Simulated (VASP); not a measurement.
Wanted: the native input for a VASP 6.6.1 run.

```yaml
Task: molecular dynamics
Functional: PBE
Potentials_or_basis: VASP PAW PBE potentials, release 64 (Ir, F, Ba_sv)
Cutoff: 520 eV
k_mesh: 3 × 3 × 3
Occupations: fermi-dirac, width 0.05 eV
Spin: no spin polarisation
Dipole_correction: no
Further_INCAR_settings: ALGO = Normal; EDIFF = 1e-05; ISYM = 0; IBRION = 0; POTIM = 0.5; NSW = 30
```

The structure of BaIrF6 lies in POSCAR:

```
BaIrF6
1.0
    5.1912890000      0.5198890000      0.1068570000
    0.4039520000      5.4662250000      0.9183180000
   -0.4454570000      0.5981670000      4.5936830000
Ir F Ba
1 6 1
Direct
    0.5562480000      0.8422480000      0.1257520000
    0.1564110000      0.6456880000      0.8050320000
    0.7448130000      0.7303620000      0.6522820000
    0.9041640000      0.5414960000      0.0297570000
    0.4425020000      0.6126650000      0.6082200000
    0.3353970000      0.4172700000      0.1557510000
    0.9920930000      0.7758630000      0.3881880000
    0.9852990000      0.2038050000      0.6477980000
```

The input as run:

INCAR

```
PREC     = Accurate       # precision mode
ENCUT    = 520            # plane-wave cutoff, eV
EDIFF    = 1E-5           # SCF threshold, eV
ISMEAR   = -1             # smearing method
SIGMA    = 0.05           # smearing width, eV
LREAL    = False          # projectors in reciprocal space
LASPH    = True           # aspherical terms in the spheres
NELM     = 100            # most SCF steps
ALGO     = Normal         # electronic algorithm
ISIF     = 2              # what is computed and relaxed
LWAVE    = False          # write WAVECAR
LCHARG   = False          # write CHGCAR
GGA      = PE             # functional
IBRION   = 0              # ionic algorithm
NSW      = 30             # ionic steps
POTIM    = 0.5            # step
TEBEG    = 100.0        
TEEND    = 100.0        
ISYM     = 0            
NELMIN   = 4            
RANDOM_SEED= 884567 0 0   
MDALGO   = 3            
LANGEVIN_GAMMA= 10 10 10
```

KPOINTS

```
regular mesh
0
Gamma
  3 3 3
```

Potentials or basis: VASP PAW PBE potentials, release 64 (Ir, F, Ba_sv).

Command:

```sh
$ cat potpaw_PBE.64/Ir/POTCAR potpaw_PBE.64/F/POTCAR potpaw_PBE.64/Ba_sv/POTCAR > POTCAR
$ mpirun -np 1 vasp_std > vasp.out
```

It took 9.8 min on 1 thread of Intel(R) Xeon(R) Platinum 8375C CPU @ 2.90GHz (Ice Lake), with other jobs on the host, peak memory 0.33 GiB.
